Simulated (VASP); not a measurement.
# YAl15N15 (a cell with a defect) in VASP: notebook, part 2 of 2

VASP 6.6.1.

### Step 3. Single point, PBE

The input, INCAR:

```
SYSTEM = YAl15N15
ALGO     = Normal         ! electronic algorithm
EDIFF    = 1E-6           ! SCF threshold, eV
ENCUT    = 520            ! plane-wave cutoff, eV
GGA      = PE             ! functional
GGA_COMPAT= .False.      
ISIF     = 2              ! what is computed and relaxed
ISMEAR   = -1             ! smearing method
LASPH    = .True.         ! aspherical terms in the spheres
LCHARG   = .False.        ! write CHGCAR
LREAL    = Auto         
LWAVE    = .False.        ! write WAVECAR
NBANDS   = 86             ! bands
NELECT   = 128.0        
NELM     = 120            ! most SCF steps
PREC     = Accurate       ! precision mode
SIGMA    = 0.01           ! smearing width, eV
```

The input, KPOINTS:

```
k-points
0
Gamma
  1 1 1
  0 0 0
```

The input, POSCAR:

```
YAl15N15
1.0
    6.2595139100      0.0000000600      0.0000000000
   -3.1297570100      5.4208980300      0.0000000000
    0.0000000000      0.0000000000     10.0348065900
Al Y N
15 1 15
Direct
    0.3379410319      0.1487190822      0.2194756800
    0.3270639848      0.1603822790      0.7588485071
    0.1711642160      0.3385501774      1.0004659193
    0.3379399387      0.6951912688      0.2191103516
    0.0984388151      0.8024760787      0.5188737773
    0.3269673014      0.6728571466      0.7589322158
    0.1453171427      0.8257633637      0.9901417542
    0.8421515835      0.1740536244      0.2466865682
    0.6849838593      0.3165907105      0.5033996375
    0.8289033144      0.1675292443      0.7566656051
    0.6685949879      0.3346338466      0.9982244212
    0.8173924372      0.6616862983      0.2409812265
    0.6851105398      0.8748186984      0.5034349147
    0.8067025096      0.6564294203      0.7549158952
    0.6686787606      0.8400460467      0.9982329914
    0.2709387488      0.3888403678      0.4507249800
    0.1927515853      0.3493690488      0.2118531116
    0.3298817811      0.1658616294      0.9491505307
    0.3533699593      0.0653175870      0.4264764808
    0.3534077155      0.7944554491      0.4265402588
    0.1408506326      0.8234925222      0.1769889618
    0.3298441920      0.6701227288      0.9493619946
    0.1415078645      0.8238871063      0.7023165755
    0.8727112777      0.1895263371      0.4410049123
    0.6712764805      0.3298315057      0.1890919355
    0.8435090222      0.1747939076      0.9452237983
    0.6562930385      0.3267810888      0.6914424247
    0.7712894028      0.6388293848      0.4447147994
    0.6713192919      0.8474116160      0.1890589503
    0.8129959812      0.6595335185      0.9398920563
    0.6561574937      0.8356255616      0.6914920520
```

Potentials or basis: VASP PAW PBE potentials, release 64 (Al, Y_sv, N).

The run is started by

```sh
cat potpaw_PBE.64/Al/POTCAR potpaw_PBE.64/Y_sv/POTCAR potpaw_PBE.64/N/POTCAR > POTCAR
mpirun -np 1 vasp_gam > vasp.out
```

OUTCAR:

```text
SYSTEM = YAl15N15
   EDIFF = 1E-6
   ENCUT = 520
   GGA = PE
   ISIF = 2
   ISMEAR = -1
   LASPH = .True.
   LREAL = Auto
   NELECT = 128.0
   NELM = 120
   PREC = Accurate

 ion  position               nearest neighbor table
   1  0.338  0.149  0.219-  21 1.83  25 1.83  17 1.88  19 2.16   4 2.84  11 2.86   7 2.90  16 2.91
                             3 2.93   8 3.09  12 3.12  12 3.17   8 3.20
   2  0.327  0.160  0.759-  27 1.91  18 1.91  23 1.91   7 2.95   3 3.03  11 3.03   6 3.05  14 3.06
                             5 3.11  10 3.12  10 3.14  14 3.21   6 3.21   9 3.22  16 3.50
   3  0.171  0.339  0.000-  26 1.86  18 1.87  22 1.87  17 2.12   4 2.93   1 2.93   2 3.03   6 3.03
[... 356 lines left out ...]
  external PRESSURE =    -104.4589601 kB  Pullay stress =       0.0000000 kB

 VOLUME and BASIS-vectors are now :
 -----------------------------------------------------------------------------
  energy-cutoff  :      520.00
  volume of cell :      340.50
      direct lattice vectors                 reciprocal lattice vectors
     6.259513910  0.000000060  0.000000000     0.159756813  0.092235641  0.000000000
    -3.129757010  5.420898030  0.000000000    -0.000000002  0.184471279  0.000000000
     0.000000000  0.000000000 10.034806590     0.000000000  0.000000000  0.099653141

 POSITION                                       TOTAL-FORCE (eV/Angst)
 -----------------------------------------------------------------------------------
      1.64989      0.80619      2.20240        -0.006969      0.008578      0.001910
      1.54530      0.86942      7.61490         0.004875     -0.009605      0.001091
      0.01182      1.83525      0.00468        -0.000459      0.002197     -0.003805
     -0.06044      3.76856      2.19873         0.000963     -0.005182      0.009011
     -1.89538      4.35014      5.20680        -0.004289     -0.011718     -0.008079
     -0.05922      3.64749      7.61574        -0.001149      0.009284      0.000611
[... 23 lines left out ...]
      3.02478      3.57526      9.43164         0.004892      0.000542     -0.005877
      1.49192      4.52984      6.93899         0.009869     -0.006922     -0.002537
 -----------------------------------------------------------------------------------
    total drift:                               -0.003522     -0.004094     -0.008581

  FREE ENERGIE OF THE ION-ELECTRON SYSTEM (eV)
  ---------------------------------------------------
  free  energy   TOTEN  =      -241.9575115046 eV

  energy  without entropy=     -241.9575115046  energy(sigma->0) =     -241.95751150
```

stdout:

```text
POSCAR found type information on POSCAR AlY N
 POSCAR found :  3 types and      31 ions
 scaLAPACK will be used
 LDA part: xc-table for (Slater+PW92), standard interpolation
 POSCAR, INCAR and KPOINTS ok, starting setup
 FFT: planning ... GRIDC
 FFT: planning ... GRID_SOFT
 FFT: planning ... GRID
 WAVECAR not read
 entering main loop
 the old and the new charge density differ
 old charge density:   131.00000 new  128.00000
    0.424E+01
```

Wall time 79 s (1 thread of Intel Xeon 8481C, shared host); peak memory 0.43 GiB.

What came out:

| Property | Result |
| --- | --- |
| Free energy | -241.9575 eV |
| Largest force | 0.023 eV/Å |

Forces in eV/Å, atoms in the order of the input:
```
Al  -0.007  0.009  0.002
Al   0.005 -0.010  0.001
Al   0.000  0.002 -0.004
Al   0.001 -0.005  0.009
Al  -0.004 -0.012 -0.008
Al  -0.001  0.009  0.001
Al   0.004  0.001  0.006
Al   0.006  0.010  0.001
Al  -0.006  0.002 -0.004
Al  -0.008 -0.002  0.004
Al   0.000  0.001  0.000
Al   0.008  0.002 -0.002
Al  -0.009 -0.010 -0.002
Al  -0.001 -0.004  0.002
Al  -0.004  0.002 -0.006
Y    0.002  0.000 -0.014
N   -0.001  0.001  0.000
N    0.000 -0.003  0.012
N   -0.002  0.023  0.003
N    0.018 -0.012 -0.005
N    0.001  0.000  0.001
N   -0.001  0.000  0.005
N   -0.005 -0.005 -0.001
N   -0.013 -0.008  0.003
N    0.004  0.001 -0.002
N   -0.004 -0.003  0.009
N   -0.005  0.008 -0.001
N    0.005  0.000 -0.001
N    0.002  0.008  0.000
N    0.005  0.001 -0.006
N    0.010 -0.007 -0.003
```

Caveat: the k points lie up to 1.16 Å⁻¹ apart, too coarse for converged energies, forces and pressures; the cell carries a net charge on a neutralising background, which shifts energy and pressure; the cell is charged against a uniform background, so pressure and absolute levels hang on convention.

### Step 4. Single point, PBE

The input, INCAR:

```
  PREC = Accurate
  ENCUT = 520
  EDIFF = 1E-6
  ISMEAR = -1
  SIGMA = 0.01
  LREAL = Auto
  LASPH = True
  NELM = 120
  ALGO = Normal
  ISIF = 2
  LWAVE = False
  LCHARG = True
  GGA = PE
  LELF = True
  LVHAR = True
  NBANDS = 86
  NELECT = 128.0
  GGA_COMPAT = False
```

The input, KPOINTS:

```
regular mesh
0
Gamma
  1 1 1
```

The input, POSCAR:

```
YAl15N15
1.0
    6.2595139100      0.0000000600      0.0000000000
   -3.1297570100      5.4208980300      0.0000000000
    0.0000000000      0.0000000000     10.0348065900
Al Y N
15 1 15
Direct
    0.3383607356      0.1458175183      0.2192827903
    0.3273082864      0.1572659153      0.7584773499
    0.1715398637      0.3355944269      1.0000158161
    0.3383691742      0.6922770636      0.2187114047
    0.0987126508      0.7993736400      0.5184895874
    0.3273349006      0.6699214853      0.7586254251
    0.1457143396      0.8228738864      0.9897672538
    0.8426326064      0.1711803813      0.2462147263
    0.6851416560      0.3135516088      0.5029292530
    0.8290949449      0.1644459720      0.7562788787
    0.6688935842      0.3316599853      0.9978375829
    0.8178788107      0.6588166156      0.2405318977
    0.6852208019      0.8715999631      0.5029623925
    0.8069718654      0.6533350625      0.7545350634
    0.6690553405      0.8370973584      0.9978133727
    0.2708906511      0.3858359449      0.4502650080
    0.1932134351      0.3465003817      0.2114708838
    0.3302158124      0.1628991760      0.9486944567
    0.3536357306      0.0624036790      0.4261610642
    0.3537333613      0.7915852407      0.4261630510
    0.1413425344      0.8206684619      0.1765857695
    0.3302167682      0.6671786999      0.9490293226
    0.1418096195      0.8207625215      0.7019781408
    0.8728787758      0.1864309390      0.4406002474
    0.6716755707      0.3269063256      0.1886962994
    0.8438223251      0.1718273689      0.9448275295
    0.6564918656      0.3236745305      0.6910205748
    0.7717022098      0.6358303222      0.4442848794
    0.6717910920      0.8445393276      0.1886404146
    0.8133758060      0.6565548283      0.9394854267
    0.6564141310      0.8325251106      0.6910852566
```

The run is started by

```sh
cat potpaw_PBE.64/Al/POTCAR potpaw_PBE.64/Y_sv/POTCAR potpaw_PBE.64/N/POTCAR > POTCAR
mpirun -np 1 vasp_gam > vasp.out
```

Wall time 90 s (1 thread of Intel Xeon 8481C, shared host); peak memory 0.43 GiB.

The run converged. Its results:

- Free energy: -241.9576 eV
- Largest force: 0.029 eV/Å

Forces on the atoms (eV/Å):
```
Al   0.001  0.005 -0.012
Al   0.003 -0.005 -0.012
Al  -0.002  0.001 -0.002
Al   0.004 -0.001  0.002
Al  -0.010 -0.001  0.005
Al  -0.003  0.001 -0.007
Al   0.002  0.001  0.001
Al   0.001  0.003  0.008
Al  -0.002  0.003  0.008
Al  -0.003  0.000 -0.005
Al   0.000 -0.003 -0.002
Al   0.003  0.001  0.003
Al   0.003  0.004  0.010
Al  -0.002  0.000 -0.002
Al  -0.003  0.000 -0.001
Y    0.016 -0.001  0.007
N   -0.003 -0.001  0.001
N    0.000 -0.001  0.016
N   -0.006  0.017 -0.007
N    0.017 -0.018 -0.014
N    0.000 -0.001  0.007
N   -0.001  0.001  0.006
N   -0.010 -0.003 -0.009
N   -0.014 -0.011 -0.003
N    0.001  0.002  0.000
N   -0.003 -0.002  0.011
N   -0.003  0.012 -0.003
N   -0.002  0.000 -0.004
N    0.000  0.002  0.001
N    0.003  0.002  0.001
N    0.011 -0.006 -0.005
```

Levels at points of the mesh, in eV from the Fermi level:
```
           k point  band 61  band 62  band 63  band 64  band 65  band 66  band 67  band 68
(0.00, 0.00, 0.00)    -0.83    -0.61    -0.58    -0.39     2.66     3.12     3.47     3.55
```

Caveat: the k points lie up to 1.16 Å⁻¹ apart, too coarse for converged energies, forces and pressures; the cell carries a net charge on a neutralising background, which shifts energy and pressure; the cell is charged against a uniform background, so pressure and absolute levels hang on convention.
